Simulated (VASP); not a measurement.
A run of VASP 6.6.1 is set up as follows.

File INCAR:

```
PREC     = Accurate       # precision mode
ENCUT    = 520            # plane-wave cutoff, eV
EDIFF    = 1E-7           # SCF threshold, eV
ISMEAR   = 0              # smearing method
SIGMA    = 0.05           # smearing width, eV
LREAL    = F              # projectors in reciprocal space
LASPH    = T              # aspherical terms in the spheres
NELM     = 150            # most SCF steps
ALGO     = Normal         # electronic algorithm
ISIF     = 2              # what is computed and relaxed
LWAVE    = F              # write WAVECAR
LCHARG   = F              # write CHGCAR
ISPIN    = 2              # spin polarisation
MAGMOM   = 7.4 7.4 0 0    # initial moments
LORBIT   = 11             # projections on sites
LMAXMIX  = 6              # l up to which the mixer works
GGA      = PS             # functional
NBANDS   = 35             # bands
```

KPOINTS

```
regular mesh
0
Gamma
  8 8 4
```

The input POSCAR:

```
CmSb
1.0
    4.3472435335      0.0000000000      0.0000000000
   -2.1736217668      3.7648233365      0.0000000000
    0.0000000000      0.0000000000      7.2838490899
Cm Sb
2 2
Direct
    0.3333333333      0.6666666667      0.2500000000
    0.6666666667      0.3333333333      0.7500000000
    0.0000000000      0.0000000000      0.0000000000
    0.0000000000      0.0000000000      0.5000000000
```

Potentials or basis: VASP PAW PBE potentials, release 64 (Cm, Sb).

Launch:

```sh
$ cat potpaw_PBE.64/Cm/POTCAR potpaw_PBE.64/Sb/POTCAR > POTCAR
$ mpirun -np 1 vasp_std > vasp.out
```

Problem. Estimate the pressure.

Solution. -0.3 GPa.

Problem. What does it give for the net moment?

Solution. 13.90 μB per cell.

Stress tensor (GPa, compression positive):
```
-0.38  0.00  0.00
 0.00 -0.38  0.00
 0.00  0.00 -0.10
```

Caveat: the magnetic or orbital state may not be the lowest; the PAW data sets were made with another functional, which shifts forces and pressure a little.

Run time: the PBEsol single point behind this (4 atoms in its input) needed 5.5 min (wall time) on one MPI rank of Intel Xeon 6975P-C (Granite Rapids). The host was shared, so the time is rough.
